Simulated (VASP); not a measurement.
# HC18F in VASP: single point with PBE+D3(BJ)

Aim: the single point of HC18F with PBE+D3(BJ).

Everything below comes from runs of VASP 6.6.1. Logs are shortened: lines on timing, memory, paths and dates and some standing lists are left out, and cuts for length are marked.

## (1) The cell of the first run

The cell holds a slab with vacuum, 20 atoms: a = 7.398 Å, b = 7.398 Å, c = 11.000 Å, α = 90.00°, β = 90.00°, γ = 120.00°.

## (2) Single point, PBE+D3(BJ)

INCAR

```
SYSTEM = HC18F
PREC = Accurate
ENCUT = 1010
EDIFF = 1E-6
ISMEAR = 0
SIGMA = 0.02
LREAL = Auto
LASPH = .TRUE.
NELM = 120
ALGO = Normal
ISIF = 2
LWAVE = .FALSE.
LCHARG = .FALSE.
GGA = PE
IVDW = 12
NBANDS = 56
GGA_COMPAT = .FALSE.
NELMDL = -8
```

KPOINTS

```
Automatic mesh
0
G
  2 2 1
  0 0 0
```

POSCAR

```
HC18F
1.0
    7.3980000000      0.0000000000      0.0000000000
   -3.6990000000      6.4068560000      0.0000000000
    0.0000000000      0.0000000000     11.0000000000
C F H
18 1 1
Direct
   -0.0087945646     -0.0047908053      0.0806154545
    0.2116212756      0.1054401722      0.0805720000
   -0.0111488461      0.3280599720      0.0805388182
    0.2136596983      0.4403829273      0.0805887273
   -0.0092971059      0.6636069236      0.0805850909
    0.2119767015      0.7744881421      0.0807685455
    0.3222749726     -0.0051934990      0.0805870000
    0.5471958969      0.1073128536      0.0805652727
    0.3240306869      0.3302073591      0.0803459091
    0.5454631952      0.4409171987      0.0803486364
    0.3242569014      0.6617687365      0.0810714545
    0.5451025700      0.7722335261      0.0811312727
    0.6575361468     -0.0027717183      0.0807984545
    0.8787956746      0.1077349015      0.0805505455
    0.6578985451      0.3284899801      0.0804821818
    0.8783013660      0.4387879172      0.0806861818
    0.6558339462      0.6613388845      0.0807391818
    0.8806696891      0.7740214545      0.0806038182
    0.4836772589      0.7006940690      0.3742292727
    0.4731082041      0.6832185709      0.2896469091
```

Potentials or basis: VASP PAW PBE potentials, release 64 (C_h, F_h, H_h).

The run is started by

```bash
$ cat potpaw_PBE.64/C_h/POTCAR potpaw_PBE.64/F_h/POTCAR potpaw_PBE.64/H_h/POTCAR > POTCAR
$ mpirun -np 1 vasp_std > vasp.out
```

OUTCAR:

```text
SYSTEM = HC18F
   PREC = Accurate
   ENCUT = 1010
   EDIFF = 1E-6
   ISMEAR = 0
   LREAL = Auto
   LASPH = .TRUE.
   NELM = 120
   ISIF = 2
   GGA = PE
   IVDW = 12
   NELMDL = -8
 IVDW          = 12

 ion  position               nearest neighbor table
   1  0.991  0.995  0.081-   2 1.41  18 1.42  14 1.44
   2  0.212  0.105  0.081-   1 1.41   7 1.42   9 1.44
   3  0.989  0.328  0.081-  14 1.41  16 1.42   4 1.44
   4  0.214  0.440  0.081-   9 1.41  11 1.42   3 1.44
   5  0.991  0.664  0.081-  18 1.41   6 1.42  16 1.44
   6  0.212  0.774  0.081-   7 1.41   5 1.42  11 1.44
[... 10 lines left out ...]
  17  0.656  0.661  0.081-  10 1.41  12 1.42  18 1.44
  18  0.881  0.774  0.081-   5 1.41   1 1.42  17 1.44
  19  0.484  0.701  0.374-  20 0.94
  20  0.473  0.683  0.290-  19 0.94

  LATTYP: Found a hexagonal cell.
 ALAT       =     7.3980000000
 C/A-ratio  =     1.4868883482

  Lattice vectors:

 A1 = (   7.3980000000,   0.0000000000,   0.0000000000)
 A2 = (  -3.6990000000,   6.4068560000,   0.0000000000)
 A3 = (   0.0000000000,   0.0000000000,  11.0000000000)

Analysis of symmetry for initial positions (statically):
=====================================================================
 Subroutine PRICEL returns:
 Original cell was already a primitive cell.

 Routine SETGRP: Setting up the symmetry group for a
 hexagonal supercell.

 Subroutine GETGRP returns: Found  1 space group operations
 (whereof  1 operations were pure point group operations)
 out of a pool of 24 trial point group operations.

The static configuration has the point symmetry C_1 .

Analysis of symmetry for dynamics (positions and initial velocities):
=====================================================================
 Subroutine PRICEL returns:
 Original cell was already a primitive cell.

 Routine SETGRP: Setting up the symmetry group for a
 hexagonal supercell.

 Subroutine GETGRP returns: Found  1 space group operations
 (whereof  1 operations were pure point group operations)
 out of a pool of 24 trial point group operations.

The dynamic configuration has the point symmetry C_1 .

 Subroutine INISYM returns: Found  1 space group operations
 (whereof  1 operations are pure point group operations),
 and found     1 'primitive' translations

----------------------------------------------------------------------------------------

                                     Primitive cell

  volume of cell :     521.3771

  direct lattice vectors                    reciprocal lattice vectors
     7.398000000  0.000000000  0.000000000     0.135171668  0.078041398  0.000000000
    -3.699000000  6.406856000  0.000000000     0.000000000  0.156082796  0.000000000
     0.000000000  0.000000000 11.000000000     0.000000000  0.000000000  0.090909091

  length of vectors
     7.398000000  7.398000054 11.000000000     0.156082797  0.156082796  0.090909091

  position of ions in fractional coordinates (direct lattice)
     0.991205435  0.995209195  0.080615454
     0.211621276  0.105440172  0.080572000
     0.988851154  0.328059972  0.080538818
     0.213659698  0.440382927  0.080588727
     0.990702894  0.663606924  0.080585091
     0.211976701  0.774488142  0.080768545
[... 12 lines left out ...]
     0.483677259  0.700694069  0.374229273
     0.473108204  0.683218571  0.289646909

  ion indices of the primitive-cell ions
   primitive index   ion index
                 1           1
                 2           2
                 3           3
                 4           4
                 5           5
                 6           6
[... 12 lines left out ...]
                19          19
                20          20

----------------------------------------------------------------------------------------

 KPOINTS: Automatic mesh

Automatic generation of k-mesh.
 Grid dimensions read from file:
 generate k-points for:    2    2    1

 Generating k-lattice:

  Cartesian coordinates                     Fractional coordinates (reciprocal lattice)
     0.067585834  0.039020699  0.000000000     0.500000000 -0.000000000  0.000000000
     0.000000000  0.078041398  0.000000000     0.000000000  0.500000000  0.000000000
     0.000000000  0.000000000  0.090909091     0.000000000  0.000000000  1.000000000

  Length of vectors
     0.078041399  0.078041398  0.090909091

  Shift w.r.t. Gamma in fractional coordinates (k-lattice)
     0.000000000  0.000000000  0.000000000

 Subroutine IBZKPT returns following result:
 ===========================================

 Found      4 irreducible k-points:

 Following reciprocal coordinates:
            Coordinates               Weight
  0.000000  0.000000  0.000000      1.000000
  0.500000 -0.000000  0.000000      1.000000
  0.000000  0.500000  0.000000      1.000000
  0.500000  0.500000  0.000000      1.000000
   k-points           NKPTS =      4   k-points in BZ     NKDIM =      4   number of bands    NBANDS=     56
   number of dos      NEDOS =    301   number of ions     NIONS =     20
   total plane-waves  NPLWV = 768000
   dimension x,y,z NGX =    80 NGY =   80 NGZ =  120
   dimension x,y,z NGXF=   160 NGYF=  160 NGZF=  240
   ions per type =              18   1   1
   NGX,Y,Z   is equivalent  to a cutoff of  17.98, 17.98, 18.14 a.u.
   NGXF,Y,Z  is equivalent  to a cutoff of  35.95, 35.95, 36.27 a.u.
 SYSTEM =  HC18F
   PREC   = accura    normal or accurate (medium, high low for compatibility)
   ISTART =      0    job   : 0-new  1-cont  2-samecut
   ICHARG =      2    charge: 1-file 2-atom 10-const
   ISPIN  =      1    spin polarized calculation?
   LNONCOLLINEAR =      F non collinear calculations
   LSORBIT =      F    spin-orbit coupling
   LASPH  =      T    aspherical Exc in radial PAW
   ENCUT  = 1010.0 eV  74.23 Ry    8.62 a.u.  19.17 19.17 28.50*2*pi/ulx,y,z
   NELM   =    120;   NELMIN=  2; NELMDL= -8     # of ELM steps
   EDIFF  = 0.1E-05   stopping-criterion for ELM
   LREAL  =      T    real-space projection
   EDIFFG = 0.1E-04   stopping-criterion for IOM
   NSW    =      0    number of steps for IOM
   IBRION =     -1    ionic relax: 0-MD 1-quasi-New 2-CG
   NFREE  =      0    steps in history (QN), initial steepest desc. (CG)
   ISIF   =      2    stress and relaxation
   ISYM   =      2    0-nonsym 1-usesym 2-fastsym
   POTIM  = 0.5000    time-step for ionic-motion
   TEBEG  =    0.0;   TEEND  =   0.0 temperature during run
   PSTRESS=    0.0 pullay stress
   NELECT =      80.0000    total number of electrons
   NUPDOWN=      -1.0000    fix difference up-down
   EMIN   =  10.00;   EMAX   =-10.00  energy-range for DOS
   EFERMI =   0.00;   METHOD = LEGACY
   ISMEAR =     0;   SIGMA  =   0.02  broadening in eV -4-tet -1-fermi 0-gaus
   EFERMI_NEDOS =   21; number of points for ismear=-14 and -15
   IALGO  =     38    algorithm
   IMIX   =      4    mixing-type and parameters
     AMIX     =   0.40;   BMIX     =  1.00
     AMIX_MAG =   1.60;   BMIX_MAG =  1.00
  volume/ion in A,a.u.               =      26.07       175.92
  Fermi-wavevector in a.u.,A,eV,Ry     =   0.876437  1.656226 10.451210  0.768142
  Thomas-Fermi vector in A             =   1.996247
   LORBIT       =      0    0 simple, 1 ext, 2 COOP (PROOUT), +10 PAW based schemes
   GGA     = PE    functional components
   LHFCALC =     F    Hartree Fock is set to
   AEXX    =    0.0000 exact exchange contribution
   IVDW    =    12    specifies the selected vdW correction
   LEPSILON=     F    determine dielectric tensor
   LRPA    =     F    only Hartree local field effects (RPA)
 non-spin polarized calculation
 Gauss-broadening in eV      SIGMA  =   0.02
  energy-cutoff  :     1010.00
  volume of cell :      521.38
 maximum number of plane-waves:     38046
 NGX is ok and might be reduce to    80

 number of electron      80.0000001 magnetization

 Free energy of the ion-electron system (eV)
  ---------------------------------------------------
  ext. energy  EPLUGINS =         0.00000000
  ---------------------------------------------------
  free energy    TOTEN  =      -173.95043509 eV

  energy without entropy =     -173.95043509  energy(sigma->0) =     -173.95043509

 E-fermi :  -1.4954     XC(G=0):  -4.3358

 val. band max:       -1.6039013180   @ k =   0.0000   0.0000   0.0000
 cond. band min:      -1.3921390218   @ k =   0.0000   0.0000   0.0000
 fundamental gap:      0.2117622962
 Fermi energy:        -1.4954429606

 k-point     1 :       0.0000    0.0000    0.0000
  band No.  band energies     occupation
      1     -26.5171      2.00000
      2     -21.0277      2.00000
      3     -18.5572      2.00000
      4     -18.5078      2.00000
      5     -18.4270      2.00000
      6     -18.4126      2.00000
[... 44 lines left out ...]
     51       4.2112      0.00000
     52       4.7197      0.00000

 k-point     2 :       0.5000   -0.0000    0.0000
  band No.  band energies     occupation
      1     -26.5171      2.00000
      2     -20.3903      2.00000
      3     -20.3579      2.00000
      4     -19.1254      2.00000
      5     -19.0376      2.00000
      6     -16.6401      2.00000
[... 44 lines left out ...]
     51       4.5863      0.00000
     52       4.8130      0.00000

 k-point     3 :       0.0000    0.5000    0.0000
  band No.  band energies     occupation
      1     -26.5171      2.00000
      2     -20.3909      2.00000
      3     -20.3574      2.00000
      4     -19.1290      2.00000
      5     -19.0334      2.00000
      6     -16.6477      2.00000
[... 44 lines left out ...]
     51       4.5865      0.00000
     52       4.8262      0.00000

 k-point     4 :       0.5000    0.5000    0.0000
  band No.  band energies     occupation
      1     -26.5171      2.00000
      2     -20.3904      2.00000
      3     -20.3578      2.00000
      4     -19.1282      2.00000
      5     -19.0345      2.00000
      6     -16.6448      2.00000
[... 44 lines left out ...]
     51       4.5886      0.00000
     52       4.8183      0.00000
 [bands above 52 left out]

------------------------ aborting loop because EDIFF is reached ----------------------------------------

 Edisp (eV)   -1.69511

 E8    (eV) :    -0.5200

  FORCE on cell =-STRESS in cart. coord.  units (eV):
  Direction    XX          YY          ZZ          XY          YZ          ZX
  --------------------------------------------------------------------------------------
  -------------------------------------------------------------------------------------
  Total       0.34856     0.44968    -0.31324     0.01240     0.02908    -0.01523
  in kB       1.07113     1.38186    -0.96257     0.03810     0.08935    -0.04680
  external pressure =        0.50 kB  Pullay stress =        0.00 kB

 VOLUME and BASIS-vectors are now :
 -----------------------------------------------------------------------------
  energy-cutoff  :     1010.00
  volume of cell :      521.38
      direct lattice vectors                 reciprocal lattice vectors
     7.398000000  0.000000000  0.000000000     0.135171668  0.078041398  0.000000000
    -3.699000000  6.406856000  0.000000000     0.000000000  0.156082796  0.000000000
     0.000000000  0.000000000 11.000000000     0.000000000  0.000000000  0.090909091

 POSITION                                       TOTAL-FORCE (eV/Angst)
 -----------------------------------------------------------------------------------
      3.65166      6.37616      0.88677        -0.002939      0.022466     -0.001397
      1.17555      0.67554      0.88629         0.005538     -0.025701     -0.012514
      6.10203      2.10183      0.88593        -0.005797      0.023868      0.010974
     -0.04832      2.82147      0.88648         0.007242     -0.025185      0.003101
      4.87454      4.25163      0.88644        -0.006780      0.020275      0.013961
     -1.29663      4.96203      0.88845         0.005773     -0.026335      0.003228
[... 12 lines left out ...]
      0.98638      4.48925      4.11652         0.003905     -0.028226     -0.025699
      0.97283      4.37728      3.18612        -0.009238      0.051009     -0.014507
 -----------------------------------------------------------------------------------
    total drift:                                0.002573     -0.001516      0.002422

  FREE ENERGIE OF THE ION-ELECTRON SYSTEM (eV)
  ---------------------------------------------------
  free  energy   TOTEN  =      -175.6455470436 eV

  energy  without entropy=     -175.6455470436  energy(sigma->0) =     -175.64554704
```

Run time: 17 min. Hardware: 1 thread of AMD EPYC 7R13 (Zen 3), shared host; peak memory 1.4 GiB.

What came out:

| Quantity | Value |
| --- | --- |
| Free energy | -175.6455 eV |
| Largest force | 0.054 eV/Å |
| Band gap on the k mesh | 0.21 eV |
| Dispersion energy per atom | -0.085 eV |

Forces in eV/Å, atoms in the order of the input:
```
C   -0.003  0.022 -0.001
C    0.006 -0.026 -0.013
C   -0.006  0.024  0.011
C    0.007 -0.025  0.003
C   -0.007  0.020  0.014
C    0.006 -0.026  0.003
C   -0.005  0.023  0.008
C    0.007 -0.024  0.006
C   -0.006  0.018  0.006
C    0.003 -0.024  0.012
C   -0.002  0.022 -0.008
C    0.005 -0.021  0.011
C   -0.005  0.023 -0.006
C    0.004 -0.024  0.011
C   -0.004  0.024  0.004
C    0.004 -0.023 -0.018
C   -0.006  0.022 -0.010
C    0.006 -0.027  0.008
F    0.004 -0.028 -0.026
H   -0.009  0.051 -0.015
```

Levels at points of the mesh, in eV from the valence-band top:
```
           k point  band 37  band 38  band 39  band 40  band 41  band 42  band 43  band 44
(0.00, 0.00, 0.00)    -2.96    -2.94    -0.02     0.00     0.21     0.23     3.39     4.78
(0.50, 0.00, 0.00)    -2.57    -2.53    -2.51    -2.25     1.77     2.57     2.59     2.65
(0.00, 0.50, 0.00)    -2.56    -2.53    -2.50    -2.25     1.78     2.57     2.60     2.62
(0.50, 0.50, 0.00)    -2.57    -2.53    -2.50    -2.25     1.78     2.56     2.60     2.64
```

Caveat: the k points lie up to 0.49 Å⁻¹ apart; there is no dipole correction, which matters where the two faces differ.
